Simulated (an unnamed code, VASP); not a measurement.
## InAs2: VASP beside the unnamed code

```
In As
1.0
     1.81231    1.04634    6.73805
    -1.81231    1.04634    6.73805
     0.00000   -2.09267    6.73805
In As
1 2
Cartesian
  0.0000 0.0000 0.0000
  0.0000 0.0000 16.1252
  0.0000 0.0000 4.0890
```

Alike in both runs: functional PBE; k mesh 12 × 12 × 12; occupations gaussian, width 0.1 eV; no spin polarisation.

The unnamed code relaxed the structure, and its values are those at the end. VASP's run is a single point on that final structure, the one shown.

|  | VASP | unnamed code |
| --- | --- | --- |
| version | VASP 6.6.1 | unnamed code |
| potentials or method | VASP PAW PBE potentials, release 64 (In_d, As) | scalar-relativistic, plane waves, PAW |
| plane-wave cutoff (eV) | 520 | 420 |
| valence electrons in the cell | 23 | 43 |

```tsv
	VASP	unnamed code	unnamed code less VASP
gap on the k mesh at the Fermi level (eV)	none	none	-
pressure (GPa)	0.1	0.0	-0.14
rms of the force components (eV/Å)	0.026	0.000	-0.0255
```

A gap of «none» marks a metal or a gap that the smearing closes. VASP's potentials hold 23 valence electrons a cell and the unnamed code's 43, so a difference there can come from the potentials and not from the codes.

Run times:

- unnamed code: 237 s of wall time on 1 thread of an Intel Xeon Platinum 8259CL (Skylake/Cascade Lake), started by `dft run input.yaml --threads 1 --pin off --max-ram 2560MiB --backend cpu --events-out ev --progress --plain --runs-dir out`.

Each time is that of a single run on a host shared with other jobs, which can slow it. The unnamed code's time covers its whole relaxation, of 8 steps. The unnamed code was a development build. These times show the scale of the cost.
